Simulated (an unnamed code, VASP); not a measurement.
**One calculation of Pt, two programs**

INCAR

```
SYSTEM = Pt
ALGO = Fast
EDIFF = 1E-6
ENCUT = 520
ISIF = 2
ISMEAR = 0
LASPH = .True.
LCHARG = .False.
LREAL = .False.
LWAVE = .False.
NBANDS = 11
NELM = 80
PREC = Accurate
SIGMA = 0.15
```

The input KPOINTS:

```
k-points
0
Gamma
  22 22 22
  0 0 0
```

Contents of POSCAR:

```
Pt
1.0
    0.0000000000      2.0237878216      1.8734203864
    2.0237878216      0.0000000000      1.8734203864
    2.0237878216      2.0237878216      0.0000000000
Pt
1
Direct
    0.0000000000      0.0000000000      0.0000000000
```

Input for the unnamed code:

```yaml
crystal:
  lattice:
    - [0.0, 2.0237878216, 1.8734203864]
    - [2.0237878216, 0.0, 1.8734203864]
    - [2.0237878216, 2.0237878216, 0.0]
  atoms:
    - { symbol: Pt, position: [0.0, 0.0, 0.0] }
basis:
  ecutwfc: 420
kpoints:
  mp_grid: { grid: [22, 22, 22] }
hamiltonian:
  xc: lda
  pseudopotentials: { kind: paw, paw: { folder: soft_1 } }
scf:
  occupations: { method: gaussian, width: 0.15 }
output:
  forces: true
  stress: true
  eigenvalues: true
```

Alike in both runs: task single point; functional LDA; k mesh 22 × 22 × 22; occupations gaussian, width 0.15 eV; no spin polarisation.

```csv
,VASP,unnamed code
version,VASP 6.6.1,unnamed code
potentials or method,"VASP PAW LDA potentials, release 64 (Pt), cutoff 520 eV","scalar-relativistic, plane waves, PAW"
valence electrons in the cell,10,18
```

```tsv
	VASP	unnamed code	unnamed code less VASP
gap on the k mesh at the Fermi level (eV)	none	none	-
pressure (GPa)	-9.6	-10.3	-0.68
traceless stress, the component that is largest in VASP (GPa)	3.48	3.46	-0.021
```

LDA's correlation is that of Perdew and Zunger in VASP and of Perdew and Wang (1992) in the unnamed code. A gap of «none» marks a metal or a gap that the smearing closes. VASP's potentials hold 10 valence electrons a cell and the unnamed code's 18, so a difference there can come from the potentials and not from the codes.

Neither program's run includes spin-orbit coupling.

How long it took:

|  | unnamed code | VASP |
| --- | --- | --- |
| wall time | 5.3 s | not given |
| run on | 1 thread | 1 core |
| processor | Intel Xeon 6975P-C (Granite Rapids) | AMD EPYC 7R13 |
| launch command | `dft run input.yaml --threads 1 --pin off --max-ram 2048MiB --backend cpu --events-out ev --progress --plain --runs-dir out` | `mpirun -np 1 vasp_std > vasp.out` |

Each time is that of a single run on a host shared with other jobs, which can slow it. A run may also have computed things that aren't shown. The unnamed code was a development build.
